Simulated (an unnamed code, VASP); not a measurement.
Two plane-wave programs on PtSe2S

INCAR

```
  PREC = Accurate
  ENCUT = 400
  EDIFF = 1E-6
  ISMEAR = 0
  SIGMA = 0.05
  LREAL = False
  LASPH = True
  NELM = 200
  ALGO = Normal
  ISIF = 2
  LWAVE = False
  LCHARG = False
  ISPIN = 2
  MAGMOM = 0 0 0 2
  LORBIT = 11
  LMAXMIX = 4
  LDIPOL = True
  IDIPOL = 3
  DIPOL = 0.5 0.5 0.339
  GGA = PE
  IVDW = 12
  NBANDS = 26
  GGA_COMPAT = False
  NELMDL = -8
```

KPOINTS

```
Automatic mesh
0
Gamma
  9 9 1
```

Contents of POSCAR:

```
PtSe2S
1.0
    3.7070357926      0.0000000000      0.0000000000
   -1.8535178963      3.2103871691      0.0000000000
    0.0000000000      0.0000000000     19.6490807299
Se Pt S
2 1 1
Direct
    0.6666666667      0.3333333333      0.2035718645
    0.3333333333      0.6666666667      0.3383914404
    0.0000000000      0.0000000000      0.2709816524
    0.5555555556      0.4444444444      0.5424722345
```

Input for the unnamed code:

```yaml
crystal:
  lattice:
    - [3.7070357926, 0.0, 0.0]
    - [-1.8535178963, 3.2103871691, 0.0]
    - [0.0, 0.0, 19.6490807299]
  atoms:
    - { symbol: Se, position: [0.6666666667, 0.3333333333, 0.2035718645] }
    - { symbol: Pt, position: [0.0, 0.0, 0.2709816524] }
    - { symbol: Se, position: [0.3333333333, 0.6666666667, 0.3383914404] }
    - { symbol: S, position: [0.5555555556, 0.4444444444, 0.5424722345], spin: 2.0 }
basis:
  ecutwfc: 420
kpoints:
  mp_grid: { grid: [9, 9, 1] }
hamiltonian:
  xc: pbe
  pseudopotentials: { kind: paw, paw: { folder: soft_1 } }
  dispersion: d3bj
scf:
  occupations: { method: gaussian, width: 0.05 }
output:
  forces: true
  eigenvalues: true
  populations: true
magnetization:
  spin_polarized: true
efield:
  axis: 3
  dipole_correction: true
  ramp_width: 0.04
```

Alike in both runs: task single point; functional PBE; dispersion D3(BJ); k mesh 9 × 9 × 1; occupations gaussian, width 0.05 eV; collinear spin.

|  | VASP | unnamed code |
| --- | --- | --- |
| version | VASP 6.6.1 | unnamed code |
| potentials or method | VASP PAW PBE potentials, release 64 (Se, Pt, S) | scalar-relativistic, plane waves, PAW |
| plane-wave cutoff (eV) | 400 | 420 |
| valence electrons in the cell | 28 | 56 |

The unnamed code gave:

| Item | Value |
| --- | --- |
| gap on the k mesh at the Fermi level (eV) | none |
| rms of the force components (eV/Å) | 0.039 |
| net moment per atom (μB) | 0.50 |
| size of the moment on the site where the two differ most (μB) | 1.85 |

Problem. What did VASP give for the same quantities?

Solution. gap on the k mesh at the Fermi level (eV): none; rms of the force components (eV/Å): 0.039; net moment per atom (μB): 0.50; size of the moment on the site where the two differ most (μB): 1.18.

Site moments also hang on the region over which each program counts them. A gap of «none» marks a metal or a gap that the smearing closes. VASP's potentials hold 28 valence electrons a cell and the unnamed code's 56, so a difference there can come from the potentials and not from the codes.

Neither program's run includes spin-orbit coupling.

How long it took:

- unnamed code: 13 s of wall time on 2 threads of an Intel Xeon 6975P-C (Granite Rapids), started by `dft run input.yaml --threads 2 --pin off --max-ram 6144MiB --backend cpu --events-out ev --progress --plain --runs-dir out`.

Each run was timed once on a host shared with other jobs, which can slow it. A time includes anything else that the run computed. The unnamed code was a development build. These times show the scale of the cost.
